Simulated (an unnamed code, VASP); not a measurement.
# One calculation of AlN, two programs

The input INCAR:

```
PREC = Accurate ; ENCUT = 520
EDIFF = 1E-7 ; ISMEAR = 0
SIGMA = 0.05 ; LREAL = False
LASPH = True ; NELM = 80
ALGO = Normal ; ISIF = 2
LWAVE = False ; LCHARG = False
GGA = CA ; NBANDS = 26
```

Contents of KPOINTS:

```
Automatic mesh
0
Gamma
  8 6 4
```

The input POSCAR:

```
AlN
1.0
   -1.6378403119      2.8368226349      0.0000000000
    0.0000000000      0.0000000000      4.1006264518
    4.9135209358      2.8368226349      0.0000000000
Al N
4 4
Direct
    0.7396252384      0.7500000000      0.1455958040
    1.0000000000      0.7500000000      0.6666666667
    0.0000000000      0.2500000000      0.3333333333
    0.5000000000      0.2500000000      0.8333333333
    0.5000000000      0.2500000000      0.1666666667
    1.0000000000      0.2500000000      0.6666666667
    0.0000000000      0.7500000000      0.3333333333
    0.5000000000      0.7500000000      0.8333333333
```

Input for the unnamed code:

```yaml
crystal:
  lattice:
    - [-1.6378403119, 2.8368226349, 0.0]
    - [0.0, 0.0, 4.1006264518]
    - [4.9135209358, 2.8368226349, 0.0]
  atoms:
    - { symbol: Al, position: [0.7396252384, 0.75, 0.145595804] }
    - { symbol: Al, position: [1.0, 0.75, 0.6666666667] }
    - { symbol: Al, position: [0.0, 0.25, 0.3333333333] }
    - { symbol: Al, position: [0.5, 0.25, 0.8333333333] }
    - { symbol: "N", position: [0.5, 0.25, 0.1666666667] }
    - { symbol: "N", position: [1.0, 0.25, 0.6666666667] }
    - { symbol: "N", position: [0.0, 0.75, 0.3333333333] }
    - { symbol: "N", position: [0.5, 0.75, 0.8333333333] }
basis:
  ecutwfc: 420
kpoints:
  mp_grid: { grid: [8, 6, 4] }
hamiltonian:
  xc: lda
  pseudopotentials: { kind: paw, paw: { folder: soft_1 } }
scf:
  occupations: { method: gaussian, width: 0.05 }
output:
  forces: true
  stress: true
  eigenvalues: true
```

Alike in both runs: task single point; functional LDA; k mesh 8 × 6 × 4; occupations gaussian, width 0.05 eV; no spin polarisation.

|  | VASP | unnamed code |
| --- | --- | --- |
| version | VASP 6.6.1 | unnamed code |
| potentials or method | VASP PAW LDA potentials, release 64 (Al, N) | scalar-relativistic, plane waves, PAW |
| plane-wave cutoff (eV) | 520 | 420 |
| valence electrons in the cell | 32 | 32 |

```tsv
	VASP	unnamed code	unnamed code less VASP
gap on the k mesh at the Fermi level (eV)	2.42	2.43	+0.005
least direct gap on the mesh (eV)	2.42	2.43	+0.005
pressure (GPa)	25.0	24.2	-0.80
traceless stress, the component that is largest in VASP (GPa)	37.49	37.16	-0.328
rms of the force components (eV/Å)	7.897	7.875	-0.0217
```

The unnamed code warns that its potentials were made for another functional, while VASP's fit it. LDA's correlation is that of Perdew and Zunger in VASP and of Perdew and Wang (1992) in the unnamed code. Atom by atom the forces differ by 0.028 eV/Å (rms over components).

How long it took:

- unnamed code: 11 s of wall time on 2 threads of an Arm Neoverse N1, started by `dft run input.yaml --threads 2 --pin off --max-ram 4096MiB --backend cpu --events-out ev --progress --plain --runs-dir out`.

Each time is that of a single run on a shared host, so it is rough. A time includes anything else that the run computed. The unnamed code was a development build.
